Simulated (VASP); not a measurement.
Write the native input for VASP 6.6.1 that does the following.

```
Task                   : single point
Functional             : PBE
Potentials or basis    : VASP PAW PBE potentials, release 64 (B, N)
Cutoff                 : 600 eV
k mesh                 : 12 × 12 × 6
Occupations            : gaussian, width 0.05 eV
Spin                   : no spin polarisation
Dipole correction      : no
Further INCAR settings : ALGO = Normal; EDIFF = 1e-06; NBANDS = 16
```

The structure of BN lies in POSCAR:

```
BN
1.0
    2.5149920951      0.0000000000      0.0000000000
   -1.2574960475      2.1780470446      0.0000000000
    0.0000000000      0.0000000000      4.3587327999
B N
2 2
Direct
    0.6666666667      0.3333333333      0.9998064452
    0.3333333333      0.6666666667      0.4998064452
    0.6666666667      0.3333333333      0.6607002997
    0.3333333333      0.6666666667      0.1607002997
```

This cell differs from its parent crystal: atoms shifted along a free coordinate, c/a of the conventional cell at fixed volume 1.7331.

These files were run (other wordings do the same):

INCAR

```
SYSTEM = BN
PREC = Accurate
ENCUT = 600
EDIFF = 1E-6
ISMEAR = 0
SIGMA = 0.05
LREAL = .False.
LASPH = .True.
NELM = 120
ALGO = Normal
ISIF = 2
LWAVE = .False.
LCHARG = .True.
GGA = PE
LELF = .True.
LVHAR = .True.
NBANDS = 16
GGA_COMPAT = .False.
```

KPOINTS

```
regular mesh
0
Gamma
  12 12 6
  0 0 0
```

Potentials or basis: VASP PAW PBE potentials, release 64 (B, N).

Run with:

```console
$ cat potpaw_PBE.64/B/POTCAR potpaw_PBE.64/N/POTCAR > POTCAR
$ mpirun -np 1 vasp_std > vasp.out
```

It gave:

* Pressure: 1.7 GPa
* Largest force: 4.070 eV/Å
* Band gap on the k mesh: 2.55 eV (least direct gap 6.95 eV)

Caveat: the stress differs along the axes, from -26 to 16 GPa; forces of over 1 eV/Å act on the atoms, so gaps and moduli don't describe the material at rest.

It took 23 s on 1 thread of Intel(R) Xeon(R) Processor (Emerald Rapids), on a shared host, peak memory 0.15 GiB.
